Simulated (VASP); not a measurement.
Here is a VASP 6.6.1 calculation.

File INCAR:

```
  PREC = Accurate
  ENCUT = 400
  EDIFF = 1E-6
  ISMEAR = -1
  SIGMA = 0.1034
  LREAL = Auto
  LASPH = True
  NELM = 120
  ALGO = Normal
  ISIF = 2
  LWAVE = False
  LCHARG = False
  GGA = PE
  NBANDS = 110
  ISYM = -1
  GGA_COMPAT = False
```

File KPOINTS:

```
explicit points
1
Reciprocal
  0.25000000   0.25000000   0.25000000 1
```

Contents of POSCAR:

```
Zr2Nb3Cu3
1.0
    6.8185840000      0.0521060000     -0.0543080000
    0.0521060000      6.6479630000     -0.2149050000
   -0.0543080000     -0.2149050000      6.4861440000
Nb Cu Zr
6 6 4
Direct
    0.7931044259      0.8523579868      0.2761492665
    0.0700439935      0.5155168668      0.5228764735
    0.8052095704      0.8185122433      0.7299567655
    0.0497686424      0.0558709035      0.0251690021
    0.2778132036      0.7913739343      0.7076120565
    0.7838356338      0.3169912235      0.2228448126
    0.2799718139      0.3632645670      0.8005007414
    0.0843308734      0.0319513693      0.4715696028
    0.6125862712      0.5450583741      0.9216645676
    0.3450129366      0.3194522977      0.1289141682
    0.9874575731      0.6026714395      0.9552774270
    0.5196141256      0.0209023912      0.9946177933
    0.4453271241      0.1437671140      0.5094375174
    0.8438918523      0.2644087274      0.7442137942
    0.3238082516      0.7767051901      0.1930979650
    0.5327434140      0.5583405648      0.4889999988
```

Potentials or basis: VASP PAW PBE potentials, release 64 (Nb_sv, Cu, Zr_sv).

Launch:

```bash
$ cat potpaw_PBE.64/Nb_sv/POTCAR potpaw_PBE.64/Cu/POTCAR potpaw_PBE.64/Zr_sv/POTCAR > POTCAR
$ mpirun -np 1 vasp_std > vasp.out
```

Q: Predict the pressure.

A: -4.2 GPa.

Q: Estimate the largest force.

A: 2.399 eV/Å.

Forces in eV/Å, atoms in the order of the input:
```
Nb   0.422 -0.115  0.095
Nb  -0.522  0.557 -1.871
Nb  -0.582  1.346 -1.398
Nb   0.477 -0.708  0.288
Nb  -0.745  0.920  0.624
Nb   0.190 -0.153  0.421
Cu  -0.356  0.216 -0.538
Cu  -0.908  0.341  0.045
Cu  -0.729  0.424  1.025
Cu   0.533  0.552  2.273
Cu   0.696 -0.802  1.540
Cu   0.811  0.601 -0.529
Zr   1.103 -1.252 -0.492
Zr  -0.698 -0.374 -1.159
Zr  -1.266 -0.814 -0.175
Zr   1.576 -0.738 -0.150
```

Caveat: the atoms stand as in a frame of molecular dynamics.

Timing: the PBE single point behind this (16 atoms in its input) needed 2.6 min (wall time) on one MPI rank of Intel Xeon 8259CL. The host was shared, so the time is rough.
